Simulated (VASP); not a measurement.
# TaN (Fm-3m) in VASP: a series of runs

Runs on TaN. Level: PBEsol. Tasks: vibrations by perturbation theory, elastic constants, density of states.

Everything below comes from runs of VASP 6.6.1. Logs are shortened: lines on timing, memory, paths and dates and some standing lists are left out, and cuts for length are marked.

### Step 1. The cell of the first run

The structure is cubic, space group Fm-3m (No. 225). The conventional cell has a = 4.423 Å, b = 4.423 Å, c = 4.423 Å, α = 90.00°, β = 90.00°, γ = 90.00°. Within 2.9 Å of Ta (site symmetry m-3m) lie 6 N at 2.21 Å. N (site symmetry m-3m) has 6 Ta at 2.21 Å within 2.9 Å.

### Step 2. Vibrations by perturbation theory, PBEsol

Contents of INCAR:

```
SYSTEM = TaN
ALGO = Normal
EDIFF = 1E-8
ENCUT = 520
GGA = PS
IBRION = 8
ISIF = 2
ISMEAR = -1
LASPH = .True.
LCHARG = .False.
LREAL = .False.
LWAVE = .False.
NBANDS = 15
NELM = 60
NSW = 1
PREC = Accurate
SIGMA = 0.05
```

Contents of KPOINTS:

```
k-points
0
Gamma
  10 10 10
  0 0 0
```

Contents of POSCAR:

```
TaN
1.0
    0.0000000000      2.2113230000      2.2113230000
    2.2113230000      0.0000000000      2.2113230000
    2.2113230000      2.2113230000      0.0000000000
Ta N
1 1
Direct
    0.5000000000      0.5000000000      0.5000000000
    0.0000000000      0.0000000000      0.0000000000
```

Potentials or basis: VASP PAW PBE potentials, release 64 (Ta_pv, N).

On the command line:

```console
cat potpaw_PBE.64/Ta_pv/POTCAR potpaw_PBE.64/N/POTCAR > POTCAR
mpirun -np 1 vasp_std > vasp.out
```

OUTCAR:

```text
SYSTEM = TaN
   EDIFF = 1E-8
   ENCUT = 520
   GGA = PS
   IBRION = 8
   ISIF = 2
   ISMEAR = -1
   LASPH = .True.
   LREAL = .False.
   NELM = 60
   NSW = 1
   PREC = Accurate

 ion  position               nearest neighbor table
   1  0.500  0.500  0.500-   2 2.21   2 2.21   2 2.21   2 2.21   2 2.21   2 2.21
   2  0.000  0.000  0.000-   1 2.21   1 2.21   1 2.21   1 2.21   1 2.21   1 2.21

  LATTYP: Found a face centered cubic cell.
 ALAT       =     4.4226460000

  Lattice vectors:

 A1 = (   0.0000000000,   2.2113230000,   2.2113230000)
 A2 = (   2.2113230000,   0.0000000000,   2.2113230000)
 A3 = (   2.2113230000,   2.2113230000,   0.0000000000)

Analysis of symmetry for initial positions (statically):
=====================================================================
 Subroutine PRICEL returns:
 Original cell was already a primitive cell.

 Routine SETGRP: Setting up the symmetry group for a
 face centered cubic supercell.

 Subroutine GETGRP returns: Found 48 space group operations
 (whereof 48 operations were pure point group operations)
 out of a pool of 48 trial point group operations.

The static configuration has the point symmetry O_h .

Analysis of symmetry for dynamics (positions and initial velocities):
=====================================================================
 Subroutine PRICEL returns:
 Original cell was already a primitive cell.

 Routine SETGRP: Setting up the symmetry group for a
 face centered cubic supercell.

 Subroutine GETGRP returns: Found 48 space group operations
 (whereof 48 operations were pure point group operations)
 out of a pool of 48 trial point group operations.

The dynamic configuration has the point symmetry O_h .

 Subroutine INISYM returns: Found 48 space group operations
 (whereof 48 operations are pure point group operations),
 and found     1 'primitive' translations

----------------------------------------------------------------------------------------

                                     Primitive cell

  volume of cell :      21.6265

  direct lattice vectors                    reciprocal lattice vectors
     0.000000000  2.211323000  2.211323000    -0.226108985  0.226108985  0.226108985
     2.211323000  0.000000000  2.211323000     0.226108985 -0.226108985  0.226108985
     2.211323000  2.211323000  0.000000000     0.226108985  0.226108985 -0.226108985

  length of vectors
     3.127282977  3.127282977  3.127282977     0.391632251  0.391632251  0.391632251

  position of ions in fractional coordinates (direct lattice)
     0.500000000  0.500000000  0.500000000
     0.000000000  0.000000000  0.000000000

  ion indices of the primitive-cell ions
   primitive index   ion index
                 1           1
                 2           2

----------------------------------------------------------------------------------------

 KPOINTS: k-points

Automatic generation of k-mesh.
 Grid dimensions read from file:
 generate k-points for:   10   10   10

 Generating k-lattice:

  Cartesian coordinates                     Fractional coordinates (reciprocal lattice)
    -0.022610899  0.022610899  0.022610899     0.100000000  0.000000000  0.000000000
     0.022610899 -0.022610899  0.022610899     0.000000000  0.100000000  0.000000000
     0.022610899  0.022610899 -0.022610899     0.000000000  0.000000000  0.100000000

  Length of vectors
[... 84 lines left out ...]
   LEPSILON=     F    determine dielectric tensor
   LRPA    =     F    only Hartree local field effects (RPA)
 non-spin polarized calculation
  energy-cutoff  :      520.00
  volume of cell :       21.63
 maximum number of plane-waves:       592
   NGX = 11   NGY = 11   NGZ = 11

--------------------------------------- Ionic step        1  -------------------------------------------

 number of electron      16.0000003 magnetization

 Free energy of the ion-electron system (eV)
  ---------------------------------------------------
  ext. energy  EPLUGINS =         0.00000000
  ---------------------------------------------------
  free energy    TOTEN  =       -23.20791950 eV

  energy without entropy =      -23.20174527  energy(sigma->0) =      -23.20483238

 E-fermi :   9.2098     XC(G=0): -13.4968

 val. band max:        9.2015577347   @ k =   0.0000   0.0000   0.0000
 cond. band min:       9.2487435914   @ k =  -0.3000   0.3000   0.1000
 fundamental gap:      0.0471858567
 Fermi energy:         9.2097792552

 k-point     1 :       0.0000    0.0000    0.0000
  band No.  band energies     occupation
      1     -26.5657      2.00000
      2     -26.5657      2.00000
      3     -26.5657      2.00000
      4      -9.4736      2.00000
      5       5.4500      2.00000
      6       5.4500      2.00000
      7       5.4500      2.00000
      8       7.0984      2.00000
      9       7.0984      2.00000
     10       7.0984      2.00000
     11       9.2016      1.08203
     12       9.2016      1.08203
     13      10.5861      0.00000
     14      18.5534      0.00000
[... 401 lines left out ...]
      2     -26.7952      2.00000
      3     -26.7709      2.00000
      4      -7.9168      2.00000
      5       1.3187      2.00000
      6       3.3771      2.00000
      7       4.0599      2.00000
      8       5.3769      2.00000
      9      11.2780      0.00000
     10      12.0448      0.00000
     11      12.1225      0.00000
     12      12.9374      0.00000
     13      17.4094      0.00000
     14      19.6105      0.00000
     15      21.5132      0.00000

 [... further k-points ...]

------------------------ aborting loop because EDIFF is reached ----------------------------------------

  FORCE on cell =-STRESS in cart. coord.  units (eV):
  Direction    XX          YY          ZZ          XY          YZ          ZX
  --------------------------------------------------------------------------------------
  -------------------------------------------------------------------------------------
  Total       -1.3369090     -1.3369090     -1.3369090      0.0000000      0.0000000      0.0000000
  in kB      -99.0434775    -99.0434775    -99.0434775      0.0000000      0.0000000      0.0000000
  external PRESSURE =     -99.0434775 kB  Pullay stress =       0.0000000 kB

 VOLUME and BASIS-vectors are now :
 -----------------------------------------------------------------------------
  energy-cutoff  :      520.00
  volume of cell :       21.63
      direct lattice vectors                 reciprocal lattice vectors
     0.000000000  2.211323000  2.211323000    -0.226108985  0.226108985  0.226108985
     2.211323000  0.000000000  2.211323000     0.226108985 -0.226108985  0.226108985
     2.211323000  2.211323000  0.000000000     0.226108985  0.226108985 -0.226108985

 POSITION                                       TOTAL-FORCE (eV/Angst)
 -----------------------------------------------------------------------------------
      2.21132      2.21132      2.21132         0.000000      0.000000      0.000000
      0.00000      0.00000      0.00000         0.000000      0.000000      0.000000
 -----------------------------------------------------------------------------------
    total drift:                                0.000000     -0.000000     -0.000000

  FREE ENERGIE OF THE ION-ELECTRON SYSTEM (eV)
  ---------------------------------------------------
  free  energy   TOTEN  =       -23.2079195027 eV

  energy  without entropy=      -23.2017452651  energy(sigma->0) =      -23.20483238

[... ionic steps 2 to 3 ...]

--------------------------------------- Ionic step        4  -------------------------------------------

------------------------ aborting loop because EDIFF is reached ----------------------------------------

[... ionic steps 5 to 6 ...]

--------------------------------------- Ionic step        7  -------------------------------------------

 Free energy of the ion-electron system (eV)
  ---------------------------------------------------
  ---------------------------------------------------
  free energy    TOTEN  =        -0.23291078 eV

  energy without entropy =       -0.23291078

------------------------ aborting loop because EDIFF is reached ----------------------------------------

 INTERNAL STRAIN TENSOR  FOR ION    2  DIRECTION 1   (eV/Angst):
 -----------------------------------------------------------------------------
     0.09251 -0.00000  0.00000
    -0.00000 -0.04371 -0.00000
     0.00000 -0.00000 -0.04371

 INTERNAL STRAIN TENSOR FOR ION    2 for displacements in x,y,z  (eV/Angst):
          X           Y           Z          XY          YZ          ZX
  --------------------------------------------------------------------------------
  x     0.00000     0.00000     0.00000     0.00000     0.00000     0.00000
  y     0.00000     0.00000     0.00000     0.00000     0.00000     0.00000
  z     0.00000     0.00000     0.00000     0.00000     0.00000     0.00000

 SECOND DERIVATIVES (NOT SYMMETRIZED)
 ------------------------------------
               1X          1Y          1Z          2X          2Y          2Z
  1X    -6.426285    0.000000    0.000000    6.426285    0.000000    0.000000
  1Y     0.000000   -6.426285    0.000000    0.000000    6.426285    0.000000
  1Z     0.000000    0.000000   -6.426285    0.000000    0.000000    6.426285
  2X     6.427774    0.000000    0.000000   -6.427774    0.000000    0.000000
  2Y     0.000000    6.427774    0.000000    0.000000   -6.427774    0.000000
  2Z     0.000000    0.000000    6.427774    0.000000    0.000000   -6.427774

 Eigenvectors and eigenvalues of the dynamical matrix
 ----------------------------------------------------

   1 f  =   10.994652 THz    69.081435 2PiTHz  366.742110 cm-1    45.470206 meV
             X         Y         Z           dx          dy          dz
      2.211323  2.211323  2.211323     0.000000    0.267961    0.000000
      0.000000  0.000000  0.000000     0.000000   -0.963430    0.000000
[... 21 lines left out ...]
   6 f/i=    0.000329 THz     0.002066 2PiTHz    0.010967 cm-1     0.001360 meV
             X         Y         Z           dx          dy          dz
      2.211323  2.211323  2.211323     0.000000    0.000000    0.963430
      0.000000  0.000000  0.000000     0.000000    0.000000    0.267961

--------------------------------------------------------------------------------------------------------

 ELASTIC MODULI CONTR FROM IONIC RELAXATION (kBar)
 Direction    XX          YY          ZZ          XY          YZ          ZX
 --------------------------------------------------------------------------------
 XX           0.0000      0.0000      0.0000      0.0000      0.0000      0.0000
 YY           0.0000      0.0000      0.0000      0.0000      0.0000      0.0000
 ZZ           0.0000      0.0000      0.0000      0.0000      0.0000      0.0000
 XY           0.0000      0.0000      0.0000      0.0000      0.0000      0.0000
 YZ           0.0000      0.0000      0.0000      0.0000      0.0000      0.0000
 ZX           0.0000      0.0000      0.0000      0.0000      0.0000      0.0000
 --------------------------------------------------------------------------------
```

It took 67 s on 1 thread of AMD EPYC 9R45 (Zen 5), shared host; peak memory 0.19 GiB.

What came out:

```yaml
Highest_phonon_frequency_at_Γ_LO-TO_splitting_left_out: 367 cm⁻¹
```

Phonon frequencies in cm⁻¹ (negative: imaginary):
```csv
q point,frequencies
"(0.000, 0.000, 0.000)",0 0 0 367 367 367
```

Caveat: the cell wasn't relaxed at this level first, which shifts response properties; the PAW data sets were made with another functional, which shifts forces and pressure a little; spin-orbit coupling is left out, which moves the levels of the heavy elements.

### Step 3. Elastic constants, PBEsol

Contents of INCAR:

```
SYSTEM = TaN
ALGO = Normal
EDIFF = 1E-8
ENCUT = 600
GGA = PS
IBRION = 6
ISIF = 3
ISMEAR = -1
LASPH = .True.
LCHARG = .False.
LREAL = .False.
LWAVE = .False.
NBANDS = 15
NELM = 100
NFREE = 2
NSW = 1
POTIM = 0.015
PREC = Accurate
SIGMA = 0.05
```

Contents of KPOINTS:

```
k-points
0
Gamma
  7 7 7
  0 0 0
```

POSCAR is that of step 2.

Potentials or basis: VASP PAW PBE potentials, release 64 (Ta_pv, N).

On the command line:

```console
cat potpaw_PBE.64/Ta_pv/POTCAR potpaw_PBE.64/N/POTCAR > POTCAR
mpirun -np 1 vasp_std > vasp.out
```

OUTCAR:

```text
SYSTEM = TaN
   EDIFF = 1E-8
   ENCUT = 600
   GGA = PS
   IBRION = 6
   ISIF = 3
   ISMEAR = -1
   LASPH = .True.
   LREAL = .False.
   NELM = 100
   NFREE = 2
   NSW = 1
   POTIM = 0.015
   PREC = Accurate

 ion  position               nearest neighbor table
[... 877 lines left out ...]
   1 f  =    7.336350 THz    46.095649 2PiTHz  244.714306 cm-1    30.340693 meV
             X         Y         Z           dx          dy          dz
      2.211323  2.211323  2.211323    -0.267956    0.000000   -0.000000
      0.000000  0.000000  0.000000     0.963431   -0.000000   -0.000000
[... 21 lines left out ...]
   6 f/i=    0.000262 THz     0.001648 2PiTHz    0.008747 cm-1     0.001085 meV
             X         Y         Z           dx          dy          dz
      2.211323  2.211323  2.211323     0.818119   -0.505749    0.055669
      0.000000  0.000000  0.000000     0.227541   -0.140662    0.015483

--------------------------------------------------------------------------------------------------------

 ELASTIC MODULI CONTR FROM IONIC RELAXATION (kBar)
 Direction    XX          YY          ZZ          XY          YZ          ZX
 --------------------------------------------------------------------------------
 XX           0.0000      0.0000      0.0000      0.0000      0.0000      0.0000
 YY           0.0000      0.0000      0.0000      0.0000      0.0000      0.0000
 ZZ           0.0000      0.0000      0.0000      0.0000      0.0000      0.0000
 XY           0.0000      0.0000      0.0000      0.0000      0.0000      0.0000
 YZ           0.0000      0.0000      0.0000      0.0000      0.0000      0.0000
 ZX           0.0000      0.0000      0.0000      0.0000      0.0000      0.0000
 --------------------------------------------------------------------------------

 TOTAL ELASTIC MODULI (kBar)
 Direction    XX          YY          ZZ          XY          YZ          ZX
 --------------------------------------------------------------------------------
 XX        6823.8646   1446.8989   1446.8989     -0.0000      0.0000     -0.0000
 YY        1446.8989   6823.8646   1446.8989      0.0000     -0.0000     -0.0000
 ZZ        1446.8989   1446.8989   6823.8646     -0.0000      0.0000      0.0000
 XY          -0.0000      0.0000     -0.0000    -30.8146     -0.0000      0.0000
 YZ           0.0000     -0.0000      0.0000     -0.0000    -30.8146      0.0000
 ZX          -0.0000     -0.0000      0.0000      0.0000      0.0000    -30.8146
 --------------------------------------------------------------------------------
```

Run time: 2.6 min. Hardware: 1 thread of Intel Xeon 6975P-C (Granite Rapids), shared host; peak memory 0.21 GiB.

What came out:

```
Elastic constants C11, C12, C44                         : 672, 135, -3 GPa
Voigt bulk modulus                                      : 314 GPa
Highest phonon frequency at Γ, LO-TO splitting left out : 245 cm⁻¹
```

Phonon frequencies in cm⁻¹ (negative: imaginary):
| q point | frequencies |
| --- | --- |
| (0.000, 0.000, 0.000) | 0 0 0 245 245 245 |

Elastic tensor in Voigt notation (GPa, in the Cartesian axes of the cell as first typed):
```
672 135 135   0   0   0
135 672 135   0   0   0
135 135 672   0   0   0
  0   0   0  -3   0   0
  0   0   0   0  -3   0
  0   0   0   0   0  -3
```

Clamped-ion elastic tensor (GPa):
```
672 135 135   0   0   0
135 672 135   0   0   0
135 135 672   0   0   0
  0   0   0  -3   0   0
  0   0   0   0  -3   0
  0   0   0   0   0  -3
```

Pressure term: the cell is under a tension of 10.1 GPa (a pressure of −10.1 GPa), the mean of the first three numbers on OUTCAR's first "in kB" line. That line isn't among those quoted here. With IBRION = 6, VASP's tables follow a convention in which the nine constants of the upper-left block (C11, C12, …, C33) lack the cell's pressure, while stability, moduli and sound speeds follow from the slopes of stress against strain, which include it. So 10.1 GPa was taken from those nine, and the others, such as C44, are unchanged. That makes C11 672 GPa in place of 682, and the Voigt bulk modulus 314 GPa in place of 324. The table in the OUTCAR excerpt is as VASP printed it.

Caveat: the cell is under stress, which shifts elastic constants; the elastic tensor has a negative eigenvalue, so either the cell is unstable as it stands or the mesh is too thin; the PAW data sets were made with another functional, which shifts forces and pressure a little; spin-orbit coupling is left out, which moves the levels of the heavy elements.

### Step 4. Density of states, PBEsol

POSCAR is that of step 3.

Contents of INCAR.step1:

```
ALGO = Normal ; EDIFF = 1E-6
ENCUT = 520 ; GGA = PS
ISIF = 2 ; ISMEAR = -1
LASPH = T ; LCHARG = T
LMAXMIX = 4 ; LREAL = F
LWAVE = F ; NBANDS = 15
NELM = 100 ; PREC = Accurate
SIGMA = 0.05
```

Contents of KPOINTS.step1:

```
k-points
0
Gamma
  10 10 10
```

Contents of INCAR.step2:

```
ALGO = Normal ; EDIFF = 1E-6
ENCUT = 520 ; GGA = PS
ICHARG = 11 ; ISIF = 2
ISMEAR = -5 ; LASPH = T
LCHARG = F ; LMAXMIX = 4
LORBIT = 11 ; LREAL = F
LWAVE = F ; NBANDS = 15
NEDOS = 2001 ; NELM = 100
PREC = Accurate ; SIGMA = 0.05
```

Contents of KPOINTS.step2:

```
k-points
0
Gamma
  15 15 15
```

On the command line:

```console
cat potpaw_PBE.64/Ta_pv/POTCAR potpaw_PBE.64/N/POTCAR > POTCAR
cp INCAR.step1 INCAR
cp KPOINTS.step1 KPOINTS
mpirun -np 1 vasp_std > vasp.out
cp INCAR.step2 INCAR
cp KPOINTS.step2 KPOINTS
mpirun -np 1 vasp_std > vasp.out
```

Wall time 35 s (1 thread of Intel Xeon 8259CL, shared host); peak memory 0.16 GiB.

The run converged. Its results:

```yaml
Valence_electrons_inside_the_program's_atomic_spheres: Ta 8.92; N 3.73
```

Levels at points of the mesh, in eV from the Fermi level:
```
           k point  band 5  band 6  band 7  band 8  band 9  band 10  band 11  band 12
(0.00, 0.00, 0.00)   -3.72   -3.72   -3.72   -2.07   -2.07    -2.07     0.03     0.03
```

Caveat: the PAW data sets were made with another functional, which shifts forces and pressure a little; spin-orbit coupling is left out, which moves the levels of the heavy elements; tetrahedron occupations give inexact forces and stress in metals.
